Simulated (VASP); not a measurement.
# Na7N3 (R-3m) in VASP: further runs, part 2 of 2

VASP 6.6.1. Earlier steps stand in the parts before.

## 3. Single point, PBE, collinear spin, ferromagnetic start

This run uses another cell than the first one, of 38.06 Å³/atom.

File INCAR:

```
SYSTEM = Na7N3
PREC = Accurate ; ENCUT = 520
EDIFF = 1E-7 ; ISMEAR = 0
SIGMA = 0.1 ; LREAL = .FALSE.
LASPH = .TRUE. ; NELM = 150
ALGO = Normal ; ISIF = 2
LWAVE = .FALSE. ; LCHARG = .TRUE.
ISPIN = 2 ; MAGMOM = 0 0 0 0 0 0 0 1 1 1
LORBIT = 11 ; GGA = PE
LELF = .TRUE. ; LVHAR = .TRUE.
NBANDS = 47
```

File KPOINTS:

```
regular mesh
0
G
  3 3 3
  0 0 0
```

File POSCAR:

```
Na7N3
1.0
    3.5527012634      2.0511530308      8.7045281865
   -3.5527012634      2.0511530308      8.7045281865
    0.0000000000     -4.1023060615      8.7045281865
Na N
7 3
Direct
    0.5000000000      0.5000000000      0.5000000000
    0.2107292135      0.2107292135      0.7297597193
    0.7297597193      0.2107292135      0.2107292135
    0.2107292135      0.7297597193      0.2107292135
    0.7892707865      0.2702402807      0.7892707865
    0.2702402807      0.7892707865      0.7892707865
    0.7892707865      0.7892707865      0.2702402807
    0.4139537205      0.4139537205      0.4139537205
    0.5860462795      0.5860462795      0.5860462795
    0.0000000000      0.0000000000      0.0000000000
```

Potentials or basis: VASP PAW PBE potentials, release 64 (Na_pv, N).

On the command line:

```bash
cat potpaw_PBE.64/Na_pv/POTCAR potpaw_PBE.64/N/POTCAR > POTCAR
mpirun -np 1 vasp_std > vasp.out
```

OUTCAR:

```text
SYSTEM = Na7N3
   PREC = Accurate
   ENCUT = 520
   EDIFF = 1E-7
   ISMEAR = 0
   LREAL = .FALSE.
   LASPH = .TRUE.
   NELM = 150
   ISIF = 2
   ISPIN = 2
   LORBIT = 11
   GGA = PE

 ion  position               nearest neighbor table
   1  0.500  0.500  0.500-   8 2.25   9 2.25
   2  0.211  0.211  0.730-   8 2.27
   3  0.730  0.211  0.211-   8 2.27
   4  0.211  0.730  0.211-   8 2.27
   5  0.789  0.270  0.789-   9 2.27
   6  0.270  0.789  0.789-   9 2.27
   7  0.789  0.789  0.270-   9 2.27
   8  0.414  0.414  0.414-   1 2.25   2 2.27   3 2.27   4 2.27
   9  0.586  0.586  0.586-   1 2.25   7 2.27   6 2.27   5 2.27
  10  0.000  0.000  0.000-

  LATTYP: Found a trigonal (rhomboedric) cell.
 ALAT       =     9.6227712210
 COS(alpha) =     0.7273866905

  Lattice vectors:

 A1 = (   3.5527012634,   2.0511530308,   8.7045281865)
 A2 = (  -3.5527012634,   2.0511530308,   8.7045281865)
 A3 = (   0.0000000000,  -4.1023060615,   8.7045281865)

Analysis of symmetry for initial positions (statically):
=====================================================================
 Subroutine PRICEL returns:
 Original cell was already a primitive cell.

 Routine SETGRP: Setting up the symmetry group for a
 trigonal (rhombohedral) supercell.

 Subroutine GETGRP returns: Found 12 space group operations
 (whereof 12 operations were pure point group operations)
 out of a pool of 12 trial point group operations.

The static configuration has the point symmetry D_3d.

Analysis of symmetry for dynamics (positions and initial velocities):
=====================================================================
 Subroutine PRICEL returns:
 Original cell was already a primitive cell.

 Routine SETGRP: Setting up the symmetry group for a
 trigonal (rhombohedral) supercell.

 Subroutine GETGRP returns: Found 12 space group operations
 (whereof 12 operations were pure point group operations)
 out of a pool of 12 trial point group operations.

The dynamic configuration has the point symmetry D_3d.

Analysis of structural, dynamic, and magnetic symmetry:
=====================================================================
 Subroutine PRICEL returns:
 Original cell was already a primitive cell.

 Routine SETGRP: Setting up the symmetry group for a
 trigonal (rhombohedral) supercell.

 Subroutine GETGRP returns: Found 12 space group operations
 (whereof 12 operations were pure point group operations)
 out of a pool of 12 trial point group operations.

The overall configuration has the point symmetry D_3d.

 Subroutine INISYM returns: Found 12 space group operations
 (whereof 12 operations are pure point group operations),
 and found     1 'primitive' translations

----------------------------------------------------------------------------------------

                                     Primitive cell

  volume of cell :     380.5864

  direct lattice vectors                    reciprocal lattice vectors
     3.552701263  2.051153031  8.704528186     0.140737980  0.081255111  0.038294245
    -3.552701263  2.051153031  8.704528186    -0.140737980  0.081255111  0.038294245
     0.000000000 -4.102306062  8.704528186     0.000000000 -0.162510221  0.038294245
[... 97 lines left out ...]
   EFERMI_NEDOS =   21; number of points for ismear=-14 and -15
   IALGO  =     38    algorithm
   IMIX   =      4    mixing-type and parameters
     AMIX     =   0.40;   BMIX     =  1.00
     AMIX_MAG =   1.60;   BMIX_MAG =  1.00
  volume/ion in A,a.u.               =      38.06       256.83
  Fermi-wavevector in a.u.,A,eV,Ry     =   0.903616  1.707586 11.109446  0.816521
  Thomas-Fermi vector in A             =   2.026963
   LORBIT       =     11    0 simple, 1 ext, 2 COOP (PROOUT), +10 PAW based schemes
   GGA     = PE    functional components
   LHFCALC =     F    Hartree Fock is set to
   AEXX    =    0.0000 exact exchange contribution
   IVDW    =     0    specifies the selected vdW correction
   LEPSILON=     F    determine dielectric tensor
   LRPA    =     F    only Hartree local field effects (RPA)
 spin polarized calculation
 Gauss-broadening in eV      SIGMA  =   0.10
  energy-cutoff  :      520.00
  volume of cell :      380.59
 maximum number of plane-waves:     10269
   NGX = 35   NGY = 35   NGZ = 35

 number of electron      64.0000009 magnetization       2.0054854

 Free energy of the ion-electron system (eV)
  ---------------------------------------------------
  ext. energy  EPLUGINS =         0.00000000
  ---------------------------------------------------
  free energy    TOTEN  =       -28.62838740 eV

  energy without entropy =      -28.57109809  energy(sigma->0) =      -28.59974274

 E-fermi :  -1.0470     XC(G=0):  -5.2634

 val. band max:       -1.0492247432   @ k =   0.3333   0.0000   0.0000
 cond. band min:      -1.0156424476   @ k =   0.3333   0.3333   0.3333
 fundamental gap:      0.0335822956
 Fermi energy:        -1.0469800488

 spin component 1

 k-point     1 :       0.0000    0.0000    0.0000
  band No.  band energies     occupation
      1     -24.4367      1.00000
      2     -24.4341      1.00000
      3     -24.4341      1.00000
      4     -24.4247      1.00000
      5     -24.4247      1.00000
      6     -24.4206      1.00000
[... 271 lines left out ...]
     43       3.9739      0.00000
     44       4.2756      0.00000
 Fermi energy:        -1.0469800488

 spin component 2

 k-point     1 :       0.0000    0.0000    0.0000
  band No.  band energies     occupation
      1     -24.4405      1.00000
      2     -24.4388      1.00000
      3     -24.4388      1.00000
      4     -24.4291      1.00000
      5     -24.4291      1.00000
      6     -24.4235      1.00000
[... 271 lines left out ...]
     43       3.9273      0.00000
     44       4.2168      0.00000
 [bands above 44 left out]

------------------------ aborting loop because EDIFF is reached ----------------------------------------

  FORCE on cell =-STRESS in cart. coord.  units (eV):
  Direction    XX          YY          ZZ          XY          YZ          ZX
  --------------------------------------------------------------------------------------
  -------------------------------------------------------------------------------------
  Total        0.0484674      0.0484674      0.1559212      0.0000000      0.0000000     -0.0000000
  in kB        0.2040360      0.2040360      0.6563910      0.0000000      0.0000000     -0.0000000
  external PRESSURE =       0.3548210 kB  Pullay stress =       0.0000000 kB

 VOLUME and BASIS-vectors are now :
 -----------------------------------------------------------------------------
  energy-cutoff  :      520.00
  volume of cell :      380.59
      direct lattice vectors                 reciprocal lattice vectors
     3.552701263  2.051153031  8.704528186     0.140737980  0.081255111  0.038294245
    -3.552701263  2.051153031  8.704528186    -0.140737980  0.081255111  0.038294245
     0.000000000 -4.102306062  8.704528186     0.000000000 -0.162510221  0.038294245

 POSITION                                       TOTAL-FORCE (eV/Angst)
 -----------------------------------------------------------------------------------
      0.00000      0.00000     13.05679        -0.000000     -0.000000      0.000000
      0.00000     -2.12922     10.02081         0.000000     -0.008082      0.025029
      1.84396      1.06461     10.02081         0.006999      0.004041      0.025029
     -1.84396      1.06461     10.02081        -0.006999      0.004041      0.025029
      1.84396     -1.06461     16.09277         0.006999     -0.004041     -0.025029
     -1.84396     -1.06461     16.09277        -0.006999     -0.004041     -0.025029
      0.00000      2.12922     16.09277         0.000000      0.008082     -0.025029
      0.00000      0.00000     10.80982         0.000000     -0.000000     -0.025161
      0.00000      0.00000     15.30377         0.000000      0.000000      0.025161
      0.00000      0.00000      0.00000         0.000000     -0.000000      0.000000
 -----------------------------------------------------------------------------------
    total drift:                                0.000000      0.000000     -0.000000

  FREE ENERGIE OF THE ION-ELECTRON SYSTEM (eV)
  ---------------------------------------------------
  free  energy   TOTEN  =       -28.6283873995 eV

  energy  without entropy=      -28.5710980863  energy(sigma->0) =      -28.59974274

 total charge

# of ion       s       p       d       tot
------------------------------------------
    1        0.093   5.983   0.000   6.076
    2        0.092   5.989   0.000   6.080
    3        0.092   5.989   0.000   6.080
    4        0.092   5.989   0.000   6.080
    5        0.092   5.989   0.000   6.080
    6        0.092   5.989   0.000   6.080
    7        0.092   5.989   0.000   6.080
    8        1.285   2.198   0.000   3.482
    9        1.285   2.198   0.000   3.482
   10        1.267   2.233   0.000   3.499
--------------------------------------------------
tot          4.480  48.542   0.000  53.022

 magnetization (x)

# of ion       s       p       d       tot
------------------------------------------
    1       -0.013   0.018   0.000   0.005
    2       -0.007   0.005   0.000  -0.002
    3       -0.007   0.005   0.000  -0.002
    4       -0.007   0.005   0.000  -0.002
    5       -0.007   0.005   0.000  -0.002
    6       -0.007   0.005   0.000  -0.002
    7       -0.007   0.005   0.000  -0.002
    8        0.014   0.601   0.000   0.615
    9        0.014   0.601   0.000   0.615
   10        0.004   0.253   0.000   0.256
--------------------------------------------------
tot         -0.025   1.505   0.000   1.480
```

It took 15 min on 1 thread of Intel Xeon Platinum 8259CL at 2.50GHz (Skylake/Cascade Lake), shared host; peak memory 1.1 GiB.

Results:

| Property | Result |
| --- | --- |
| Free energy | -28.6284 eV |
| Pressure | 0.0 GPa |
| Largest force | 0.026 eV/Å |
| Band gap on the k mesh | zero (filled and empty bands overlap) |
| Net moment | 2.01 μB per cell |
| Site moments | Na +0.01, -0.00 (each value once); N +0.61, +0.26 (each value once) μB |
| Valence electrons inside the program's atomic spheres | Na 6.08; N 3.48, 3.50 (each value once) |

Forces in eV/Å, atoms in the order of the input:
```
Na   0.000  0.000  0.000
Na   0.000 -0.008  0.025
Na   0.007  0.004  0.025
Na  -0.007  0.004  0.025
Na   0.007 -0.004 -0.025
Na  -0.007 -0.004 -0.025
Na   0.000  0.008 -0.025
N    0.000  0.000 -0.025
N    0.000  0.000  0.025
N    0.000  0.000  0.000
```

Levels at points of the mesh, in eV from the Fermi level:
Spin up:
| k point | band 30 | band 31 | band 32 | band 33 | band 34 | band 35 | band 36 | band 37 |
| --- | --- | --- | --- | --- | --- | --- | --- | --- |
| (0.00, 0.00, 0.00) | -0.98 | -0.94 | -0.73 | -0.73 | 0.10 | 2.39 | 2.42 | 3.46 |
Spin down:
```csv
k point,band 29,band 30,band 31,band 32,band 33,band 34
"(0.00, 0.00, 0.00)",-0.17,-0.17,-0.03,-0.03,0.08,0.28
```

## 4. Single point, PBE, collinear spin, ferromagnetic start

File INCAR:

```
SYSTEM = Na7N3
ALGO = Normal
EDIFF = 1E-6
ENCUT = 520
GGA = PE
ISIF = 2
ISMEAR = 0
ISPIN = 2
LASPH = .TRUE.
LCHARG = .FALSE.
LORBIT = 11
LREAL = .FALSE.
LWAVE = .FALSE.
MAGMOM = 0 0 0 0 0 0 0 1 1 1
NBANDS = 47
NELM = 150
PREC = Accurate
SIGMA = 0.1
```

File KPOINTS:

```
k-points
0
G
  3 3 3
  0 0 0
```

File POSCAR:

```
Na7N3
1.0
    3.5836446700      2.0690182200      9.1904908400
   -3.5836446700      2.0690182200      9.1904908400
    0.0000000000     -4.1380364400      9.1904908400
Na N
7 3
Direct
    0.5000000000      0.5000000000      0.5000000000
    0.2255782800      0.2255782800      0.6532197300
    0.6532197300      0.2255782800      0.2255782800
    0.2255782800      0.6532197300      0.2255782800
    0.7744217200      0.3467802700      0.7744217200
    0.3467802700      0.7744217200      0.7744217200
    0.7744217200      0.7744217200      0.3467802700
    0.4160641100      0.4160641100      0.4160641100
    0.5839358900      0.5839358900      0.5839358900
    0.0000000000      0.0000000000      0.0000000000
```

On the command line:

```bash
cat potpaw_PBE.64/Na_pv/POTCAR potpaw_PBE.64/N/POTCAR > POTCAR
mpirun -np 1 vasp_std > vasp.out
```

Wall time 16 min (1 thread of Intel Xeon Platinum 8259CL at 2.50GHz (Skylake/Cascade Lake), shared host); peak memory 1.4 GiB.

It converged, with:

```
Free energy                                           : -27.0688 eV
Pressure                                              : 0.4 GPa
Largest force                                         : 1.078 eV/Å
Net moment                                            : 2.06 μB per cell
Site moments                                          : Na -0.00, -0.01 (each value once); N +0.56, +0.46 (each value once) μB
Valence electrons inside the program's atomic spheres : Na 6.05, 6.09 (each value once); N 3.49, 3.44 (each value once)
```

Forces in eV/Å, atoms in the order of the input:
```
Na   0.000  0.000  0.000
Na   0.000 -1.045  0.264
Na   0.905  0.523  0.264
Na  -0.905  0.523  0.264
Na   0.905 -0.523 -0.264
Na  -0.905 -0.523 -0.264
Na   0.000  1.045 -0.264
N    0.000  0.000  0.088
N    0.000  0.000 -0.088
N    0.000  0.000  0.000
```

Stress tensor (GPa, compression positive):
```
0.59 0.00 0.00
0.00 0.59 0.00
0.00 0.00 0.11
```

Levels at points of the mesh, in eV from the Fermi level:
Spin up:
| k point | band 30 | band 31 | band 32 | band 33 | band 34 | band 35 | band 36 | band 37 |
| --- | --- | --- | --- | --- | --- | --- | --- | --- |
| (0.00, 0.00, 0.00) | -1.17 | -0.96 | -0.96 | -0.80 | -0.05 | 2.34 | 2.59 | 2.71 |
Spin down:
| k point | band 29 | band 30 | band 31 | band 32 | band 33 | band 34 |
| --- | --- | --- | --- | --- | --- | --- |
| (0.00, 0.00, 0.00) | -0.12 | -0.12 | -0.09 | -0.01 | 0.06 | 0.06 |

Caveat: a moment this small can come from the mesh or the smearing; forces of over 1 eV/Å act on the atoms, so gaps and moduli don't describe the material at rest.

## 5. The runs side by side

```csv
spin,cell,gap on the mesh (eV),pressure (GPa),moment (μB),largest force (eV/Å)
off,"a = 10.079 Å, angles 41.7°, 10 atoms, atomic positions A",none,0.3,-,1.10
"collinear, ferromagnetic start","a = 9.623 Å, angles 43.3°, 10 atoms, atomic positions B",none,0.0,2.01,0.03
"collinear, ferromagnetic start","a = 10.079 Å, angles 41.7°, 10 atoms, atomic positions A",none,0.4,2.06,1.08
```

Alike in all rows: task single point; level PBE; potentials or basis VASP PAW PBE potentials, release 64 (Na_pv, N); k mesh 3 × 3 × 3; cutoff (eV) 520; smearing gaussian 0.1 eV.

Caveats: forces of over 1 eV/Å act on the atoms, so gaps and moduli don't describe the material at rest (at least some runs); a moment this small can come from the mesh or the smearing (at least some runs).

Total energies depend on the potentials used, so only differences within one code and one set of settings carry meaning.

The gap in the log of VASP goes by the Fermi energy; the results here count the filled bands.